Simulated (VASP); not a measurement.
# GaCo (Pm-3m) in VASP: further runs

Runs on GaCo. Level: PBE. Tasks: single point.

Everything below comes from runs of VASP 6.6.1. Logs are shortened: lines on timing, memory, paths and dates and some standing lists are left out, and cuts for length are marked.

### 1 The cell of the first run

It takes space group Pm-3m (No. 221, cubic). The conventional cell has a = 2.878 Å, b = 2.878 Å, c = 2.878 Å, α = 90.00°, β = 90.00°, γ = 90.00°. Within 3.3 Å of Co (site symmetry m-3m) lie 8 Ga at 2.49 Å and 6 Co at 2.88 Å. Within 3.3 Å of Ga (site symmetry m-3m) lie 8 Co at 2.49 Å and 6 Ga at 2.88 Å.

### 2 Single point, PBE

Contents of INCAR:

```
PREC = Accurate ; ENCUT = 520
EDIFF = 1E-6 ; ISMEAR = 0
SIGMA = 0.1 ; LREAL = F
LASPH = T ; NELM = 100
ALGO = Normal ; ISIF = 2
LWAVE = F ; LCHARG = F
GGA = PE ; NBANDS = 30
```

Contents of KPOINTS:

```
Automatic mesh
0
Gamma
  7 7 9
```

Contents of POSCAR:

```
GaCo
1.0
   -2.8780000000     -2.8780000000      0.0000000000
   -2.8780000000      2.8780000000      0.0000000000
    0.0000000000      0.0000000000     -2.8780000000
Co Ga
2 2
Direct
    0.0000000000      0.0000000000      0.0000000000
    0.5000000000      0.5000000000      0.0000000000
    0.0000000000      0.5000000000      0.5000000000
    0.5000000000      0.0000000000      0.5000000000
```

Potentials or basis: VASP PAW PBE potentials, release 64 (Co, Ga_d).

Started as:

```bash
$ cat potpaw_PBE.64/Co/POTCAR potpaw_PBE.64/Ga_d/POTCAR > POTCAR
$ mpirun -np 1 vasp_std > vasp.out
```

OUTCAR:

```text
PREC = Accurate
   ENCUT = 520
   EDIFF = 1E-6
   ISMEAR = 0
   LREAL = F
   LASPH = T
   NELM = 100
   ISIF = 2
   GGA = PE

 ion  position               nearest neighbor table
   1  0.000  0.000  0.000-   3 2.49   4 2.49   3 2.49   4 2.49   3 2.49   3 2.49   4 2.49   4 2.49
                             2 2.88   2 2.88   2 2.88   2 2.88
   2  0.500  0.500  0.000-   3 2.49   4 2.49   3 2.49   4 2.49   4 2.49   4 2.49   3 2.49   3 2.49
                             1 2.88   1 2.88   1 2.88   1 2.88
   3  0.000  0.500  0.500-   1 2.49   2 2.49   1 2.49   2 2.49   1 2.49   1 2.49   2 2.49   2 2.49
                             4 2.88   4 2.88   4 2.88   4 2.88
   4  0.500  0.000  0.500-   1 2.49   2 2.49   1 2.49   2 2.49   2 2.49   2 2.49   1 2.49   1 2.49
                             3 2.88   3 2.88   3 2.88   3 2.88

  LATTYP: Found a simple tetragonal cell.
 ALAT       =     4.0701066325
 C/A-ratio  =     0.7071067812

  Lattice vectors:

 A1 = (  -2.8780000000,  -2.8780000000,   0.0000000000)
 A2 = (  -2.8780000000,   2.8780000000,   0.0000000000)
 A3 = (   0.0000000000,   0.0000000000,  -2.8780000000)

Analysis of symmetry for initial positions (statically):
=====================================================================
 Subroutine PRICEL returns following result:

  LATTYP: Found a simple cubic cell.
 ALAT       =     2.8780000000

  Lattice vectors:

 A1 = (   0.0000000000,  -2.8780000000,   0.0000000000)
 A2 = (  -2.8780000000,   0.0000000000,   0.0000000000)
 A3 = (   0.0000000000,   0.0000000000,  -2.8780000000)

   2 primitive cells build up your supercell.

 Routine SETGRP: Setting up the symmetry group for a
 simple tetragonal supercell.

 Subroutine GETGRP returns: Found 16 space group operations
 (whereof 16 operations were pure point group operations)
 out of a pool of 16 trial point group operations.

The static configuration has the point symmetry D_4h.

Analysis of symmetry for dynamics (positions and initial velocities):
=====================================================================
 Subroutine PRICEL returns following result:

  LATTYP: Found a simple cubic cell.
 ALAT       =     2.8780000000

  Lattice vectors:

 A1 = (   0.0000000000,  -2.8780000000,   0.0000000000)
 A2 = (  -2.8780000000,   0.0000000000,   0.0000000000)
 A3 = (   0.0000000000,   0.0000000000,  -2.8780000000)

   2 primitive cells build up your supercell.

 Routine SETGRP: Setting up the symmetry group for a
 simple tetragonal supercell.

 Subroutine GETGRP returns: Found 16 space group operations
 (whereof 16 operations were pure point group operations)
 out of a pool of 16 trial point group operations.

The dynamic configuration has the point symmetry D_4h.

 Subroutine INISYM returns: Found 16 space group operations
 (whereof 16 operations are pure point group operations),
 and found     2 'primitive' translations

----------------------------------------------------------------------------------------

                                     Primitive cell

  volume of cell :      23.8381

  direct lattice vectors                    reciprocal lattice vectors
     0.000000000 -2.878000000  0.000000000     0.000000000 -0.347463516  0.000000000
    -2.878000000  0.000000000  0.000000000    -0.347463516  0.000000000  0.000000000
     0.000000000  0.000000000 -2.878000000     0.000000000  0.000000000 -0.347463516

  length of vectors
     2.878000000  2.878000000  2.878000000     0.347463516  0.347463516  0.347463516

  position of ions in fractional coordinates (direct lattice)
     0.000000000  0.000000000  0.000000000
     0.500000000  0.500000000  0.500000000

  ion indices of the primitive-cell ions
   primitive index   ion index
                 1           1
                 2           3

----------------------------------------------------------------------------------------

 KPOINTS: Automatic mesh

Automatic generation of k-mesh.
 Grid dimensions read from file:
 generate k-points for:    7    7    9

 Generating k-lattice:

  Cartesian coordinates                     Fractional coordinates (reciprocal lattice)
    -0.024818823 -0.024818823  0.000000000     0.142857143  0.000000000  0.000000000
    -0.024818823  0.024818823  0.000000000     0.000000000  0.142857143  0.000000000
     0.000000000  0.000000000 -0.038607057     0.000000000  0.000000000  0.111111111

  Length of vectors
     0.035099116  0.035099116  0.038607057

  Shift w.r.t. Gamma in fractional coordinates (k-lattice)
     0.000000000  0.000000000  0.000000000

 Subroutine IBZKPT returns following result:
 ===========================================

 Found     50 irreducible k-points:

 Following reciprocal coordinates:
            Coordinates               Weight
  0.000000  0.000000  0.000000      1.000000
  0.142857  0.000000  0.000000      4.000000
  0.285714  0.000000  0.000000      4.000000
  0.428571  0.000000  0.000000      4.000000
  0.142857  0.142857  0.000000      4.000000
  0.285714  0.142857  0.000000      8.000000
[... 16 lines left out ...]
  0.285714  0.000000  0.222222      8.000000
  0.428571  0.000000  0.222222      8.000000
 [... further k-points ...]
   k-points           NKPTS =     50   k-points in BZ     NKDIM =     50   number of bands    NBANDS=     30
   number of dos      NEDOS =    301   number of ions     NIONS =      4
   total plane-waves  NPLWV =  21600
   dimension x,y,z NGX =    30 NGY =   30 NGZ =   24
   dimension x,y,z NGXF=    60 NGYF=   60 NGZF=   48
   ions per type =               2   2
   NGX,Y,Z   is equivalent  to a cutoff of  12.25, 12.25, 13.86 a.u.
   NGXF,Y,Z  is equivalent  to a cutoff of  24.51, 24.51, 27.73 a.u.
 SYSTEM =  unknown system
   PREC   = accura    normal or accurate (medium, high low for compatibility)
   ISTART =      0    job   : 0-new  1-cont  2-samecut
   ICHARG =      2    charge: 1-file 2-atom 10-const
   ISPIN  =      1    spin polarized calculation?
   LNONCOLLINEAR =      F non collinear calculations
   LSORBIT =      F    spin-orbit coupling
   LASPH  =      T    aspherical Exc in radial PAW
   ENCUT  =  520.0 eV  38.22 Ry    6.18 a.u.   7.57  7.57  5.35*2*pi/ulx,y,z
   NELM   =    100;   NELMIN=  2; NELMDL= -5     # of ELM steps
   EDIFF  = 0.1E-05   stopping-criterion for ELM
   LREAL  =      F    real-space projection
   EDIFFG = 0.1E-04   stopping-criterion for IOM
   NSW    =      0    number of steps for IOM
   IBRION =     -1    ionic relax: 0-MD 1-quasi-New 2-CG
   NFREE  =      0    steps in history (QN), initial steepest desc. (CG)
   ISIF   =      2    stress and relaxation
   ISYM   =      2    0-nonsym 1-usesym 2-fastsym
   POTIM  = 0.5000    time-step for ionic-motion
   TEBEG  =    0.0;   TEEND  =   0.0 temperature during run
   PSTRESS=    0.0 pullay stress
   NELECT =      44.0000    total number of electrons
   NUPDOWN=      -1.0000    fix difference up-down
   EMIN   =  10.00;   EMAX   =-10.00  energy-range for DOS
   EFERMI =   0.00;   METHOD = LEGACY
   ISMEAR =     0;   SIGMA  =   0.10  broadening in eV -4-tet -1-fermi 0-gaus
   EFERMI_NEDOS =   21; number of points for ismear=-14 and -15
   IALGO  =     38    algorithm
   IMIX   =      4    mixing-type and parameters
     AMIX     =   0.40;   BMIX     =  1.00
     AMIX_MAG =   1.60;   BMIX_MAG =  1.00
  volume/ion in A,a.u.               =      11.92        80.43
  Fermi-wavevector in a.u.,A,eV,Ry     =   1.593890  3.012015 34.565389  2.540484
  Thomas-Fermi vector in A             =   2.692049
   LORBIT       =      0    0 simple, 1 ext, 2 COOP (PROOUT), +10 PAW based schemes
   GGA     = PE    functional components
   LHFCALC =     F    Hartree Fock is set to
   AEXX    =    0.0000 exact exchange contribution
   IVDW    =     0    specifies the selected vdW correction
   LEPSILON=     F    determine dielectric tensor
   LRPA    =     F    only Hartree local field effects (RPA)
 non-spin polarized calculation
 Gauss-broadening in eV      SIGMA  =   0.10
  energy-cutoff  :      520.00
  volume of cell :       47.68
 maximum number of plane-waves:      1299
 NGX is ok and might be reduce to    30
   NGX = 15   NGY = 15   NGZ = 11

 number of electron      44.0000053 magnetization

 Free energy of the ion-electron system (eV)
  ---------------------------------------------------
  ext. energy  EPLUGINS =         0.00000000
  ---------------------------------------------------
  free energy    TOTEN  =       -20.95978107 eV

  energy without entropy =      -20.94444660  energy(sigma->0) =      -20.95211383

 E-fermi :   9.8240     XC(G=0): -13.1893

 val. band max:        9.8140737499   @ k =   0.1429   0.1429   0.1111
 cond. band min:       9.8381823793   @ k =   0.4286   0.2857   0.4444
 fundamental gap:      0.0241086293
 Fermi energy:         9.8240165157

 k-point     1 :       0.0000    0.0000    0.0000
  band No.  band energies     occupation
      1      -5.3906      2.00000
      2      -5.3897      2.00000
      3      -5.3764      2.00000
      4      -5.2433      2.00000
      5      -5.1566      2.00000
      6      -5.1566      2.00000
[... 22 lines left out ...]
     29      20.8385      0.00000
     30      20.8393      0.00000

 k-point     2 :       0.1429    0.0000    0.0000
  band No.  band energies     occupation
      1      -5.3790      2.00000
      2      -5.3686      2.00000
      3      -5.3552      2.00000
      4      -5.2474      2.00000
      5      -5.1509      2.00000
      6      -5.1479      2.00000
[... 22 lines left out ...]
     29      21.0793      0.00000
     30      21.1724      0.00000

 k-point     3 :       0.2857    0.0000    0.0000
  band No.  band energies     occupation
      1      -5.3514      2.00000
      2      -5.3056      2.00000
      3      -5.2987      2.00000
      4      -5.2600      2.00000
      5      -5.1348      2.00000
      6      -5.1251      2.00000
[... 22 lines left out ...]
     29      20.3877      0.00000
     30      21.3626      0.00000

 k-point     4 :       0.4286    0.0000    0.0000
  band No.  band energies     occupation
      1      -5.3167      2.00000
      2      -5.2849      2.00000
      3      -5.2209      2.00000
      4      -5.2107      2.00000
      5      -5.1460      2.00000
      6      -5.1119      2.00000
[... 22 lines left out ...]
     29      19.0384      0.00000
     30      21.5711      0.00000

 k-point     5 :       0.1429    0.1429    0.0000
  band No.  band energies     occupation
      1      -5.3796      2.00000
      2      -5.3394      2.00000
      3      -5.3352      2.00000
      4      -5.2516      2.00000
      5      -5.1538      2.00000
      6      -5.1315      2.00000
[... 22 lines left out ...]
     29      20.9099      0.00000
     30      21.1165      0.00000
[... 526 lines left out ...]
     29      17.4164      0.00000
     30      20.1641      0.00000

 k-point    22 :       0.1429    0.0000    0.2222
  band No.  band energies     occupation
      1      -5.3474      2.00000
      2      -5.3290      2.00000
      3      -5.2674      2.00000
      4      -5.2124      2.00000
      5      -5.2120      2.00000
      6      -5.0989      2.00000
[... 22 lines left out ...]
     29      16.8273      0.00000
     30      20.2454      0.00000

 k-point    23 :       0.2857    0.0000    0.2222
  band No.  band energies     occupation
      1      -5.2884      2.00000
      2      -5.2814      2.00000
      3      -5.2340      2.00000
      4      -5.1960      2.00000
      5      -5.1941      2.00000
      6      -5.1177      2.00000
[... 22 lines left out ...]
     29      16.7778      0.00000
     30      20.7872      0.00000

 k-point    24 :       0.4286    0.0000    0.2222
  band No.  band energies     occupation
      1      -5.2154      2.00000
      2      -5.2001      2.00000
      3      -5.1930      2.00000
      4      -5.1751      2.00000
      5      -5.1691      2.00000
      6      -5.1509      2.00000
[... 22 lines left out ...]
     29      19.7819      0.00000
     30      21.7858      0.00000

 [... further k-points ...]

------------------------ aborting loop because EDIFF is reached ----------------------------------------

  FORCE on cell =-STRESS in cart. coord.  units (eV):
  Direction    XX          YY          ZZ          XY          YZ          ZX
  --------------------------------------------------------------------------------------
  -------------------------------------------------------------------------------------
  Total        0.2902201      0.2902201      0.2256259      0.0000000     -0.0000000      0.0000000
  in kB        9.7529426      9.7529426      7.5822340      0.0000000     -0.0000000      0.0000000
  external PRESSURE =       9.0293731 kB  Pullay stress =       0.0000000 kB

 VOLUME and BASIS-vectors are now :
 -----------------------------------------------------------------------------
  energy-cutoff  :      520.00
  volume of cell :       47.68
      direct lattice vectors                 reciprocal lattice vectors
    -2.878000000 -2.878000000  0.000000000    -0.173731758 -0.173731758  0.000000000
    -2.878000000  2.878000000  0.000000000    -0.173731758  0.173731758  0.000000000
     0.000000000  0.000000000 -2.878000000     0.000000000  0.000000000 -0.347463516

 POSITION                                       TOTAL-FORCE (eV/Angst)
 -----------------------------------------------------------------------------------
      0.00000      0.00000      0.00000         0.000000     -0.000000      0.000000
     -2.87800      0.00000      0.00000         0.000000      0.000000     -0.000000
     -1.43900      1.43900     -1.43900        -0.000000      0.000000      0.000000
     -1.43900     -1.43900     -1.43900        -0.000000      0.000000      0.000000
 -----------------------------------------------------------------------------------
    total drift:                               -0.000000      0.000000      0.000000

  FREE ENERGIE OF THE ION-ELECTRON SYSTEM (eV)
  ---------------------------------------------------
  free  energy   TOTEN  =       -20.9597810685 eV

  energy  without entropy=      -20.9444466006  energy(sigma->0) =      -20.95211383
```

It took 94 s on 1 thread of Oxide Virtual Turin-like, shared host; peak memory 0.16 GiB.

Results:

- Free energy: -20.9598 eV
- Pressure: 0.9 GPa
- Band gap on the k mesh: zero (bands 22 and 23 overlap by 0.74 eV)

Caveat: the run has no spin polarisation. Spin polarisation is off, so any magnetic state and its effect on volume and gap are missing.

### 3 Single point, PBE, collinear spin, antiferromagnetic start

Contents of INCAR:

```
SYSTEM = GaCo
PREC     = Accurate       ! precision mode
ENCUT    = 520            ! plane-wave cutoff, eV
EDIFF    = 1E-7           ! SCF threshold, eV
ISMEAR   = 0              ! smearing method
SIGMA    = 0.1            ! smearing width, eV
LREAL    = .False.        ! projectors in reciprocal space
LASPH    = .True.         ! aspherical terms in the spheres
NELM     = 150            ! most SCF steps
ALGO     = Normal         ! electronic algorithm
ISIF     = 2              ! what is computed and relaxed
LWAVE    = .False.        ! write WAVECAR
LCHARG   = .False.        ! write CHGCAR
ISPIN    = 2              ! spin polarisation
MAGMOM   = 3 -3 0 0       ! initial moments
LORBIT   = 11             ! projections on sites
LMAXMIX  = 4              ! l up to which the mixer works
GGA      = PE             ! functional
NBANDS   = 34             ! bands
```

Contents of KPOINTS:

```
Automatic mesh
0
Gamma
  7 7 9
  0 0 0
```

POSCAR is that of step 2.

Potentials or basis: VASP PAW PBE potentials, release 64 (Co, Ga_d).

Started as:

```bash
$ cat potpaw_PBE.64/Co/POTCAR potpaw_PBE.64/Ga_d/POTCAR > POTCAR
$ mpirun -np 1 vasp_std > vasp.out
```

OUTCAR:

```text
SYSTEM = GaCo
   PREC = Accurate
   ENCUT = 520
   EDIFF = 1E-7
   ISMEAR = 0
   LREAL = .False.
   LASPH = .True.
   NELM = 150
   ISIF = 2
   ISPIN = 2
   LORBIT = 11
   GGA = PE

 ion  position               nearest neighbor table
   1  0.000  0.000  0.000-   3 2.49   4 2.49   3 2.49   4 2.49   3 2.49   3 2.49   4 2.49   4 2.49
                             2 2.88   2 2.88   2 2.88   2 2.88
   2  0.500  0.500  0.000-   3 2.49   4 2.49   3 2.49   4 2.49   4 2.49   4 2.49   3 2.49   3 2.49
                             1 2.88   1 2.88   1 2.88   1 2.88
   3  0.000  0.500  0.500-   1 2.49   2 2.49   1 2.49   2 2.49   1 2.49   1 2.49   2 2.49   2 2.49
                             4 2.88   4 2.88   4 2.88   4 2.88
   4  0.500  0.000  0.500-   1 2.49   2 2.49   1 2.49   2 2.49   2 2.49   2 2.49   1 2.49   1 2.49
                             3 2.88   3 2.88   3 2.88   3 2.88

  LATTYP: Found a simple tetragonal cell.
[... 2041 lines left out ...]
 -----------------------------------------------------------------------------------
      0.00000      0.00000      0.00000        -0.000000     -0.000000      0.000000
     -2.87800      0.00000      0.00000         0.000000      0.000000     -0.000000
     -1.43900      1.43900     -1.43900        -0.000000     -0.000000      0.000000
     -1.43900     -1.43900     -1.43900        -0.000000     -0.000000      0.000000
 -----------------------------------------------------------------------------------
    total drift:                               -0.000000      0.000000      0.000000

  FREE ENERGIE OF THE ION-ELECTRON SYSTEM (eV)
  ---------------------------------------------------
  free  energy   TOTEN  =       -20.9609458760 eV

  energy  without entropy=      -20.9488606775  energy(sigma->0) =      -20.95490328

 total charge

# of ion       s       p       d       tot
------------------------------------------
    1        0.387   0.453   7.514   8.353
    2        0.387   0.453   7.514   8.353
    3        0.847   0.888  10.052  11.786
    4        0.847   0.888  10.052  11.786
--------------------------------------------------
tot          2.468   2.681  35.130  40.280

 magnetization (x)

# of ion       s       p       d       tot
------------------------------------------
    1        0.001   0.000   0.185   0.186
    2       -0.001  -0.000  -0.185  -0.186
    3        0.000   0.000   0.000   0.000
    4        0.000   0.000   0.000   0.000
--------------------------------------------------
tot          0.000   0.000   0.000   0.000
```

stdout:

```text
POSCAR found type information on POSCAR CoGa
 POSCAR found :  2 types and       4 ions
 scaLAPACK will be used
 LDA part: xc-table for (Slater+PW92), standard interpolation
 POSCAR, INCAR and KPOINTS ok, starting setup
 FFT: planning ... GRIDC
 FFT: planning ... GRID_SOFT
 FFT: planning ... GRID
 WAVECAR not read
 entering main loop
```

Wall time 5.6 min (1 thread of Oxide Virtual Turin-like, shared host); peak memory 0.22 GiB.

Results:

```yaml
Free_energy: -20.9609 eV
Pressure: 1.0 GPa
Band_gap_on_the_k_mesh: zero (filled and empty bands overlap)
Net_moment: 0.00 μB per cell
Site_moments: Co +0.19, -0.19; Ga +0.00 μB
Valence_electrons_inside_the_program's_atomic_spheres: Co 8.35; Ga 11.79
```

The gap in the log of VASP goes by the Fermi energy; the results here count the filled bands.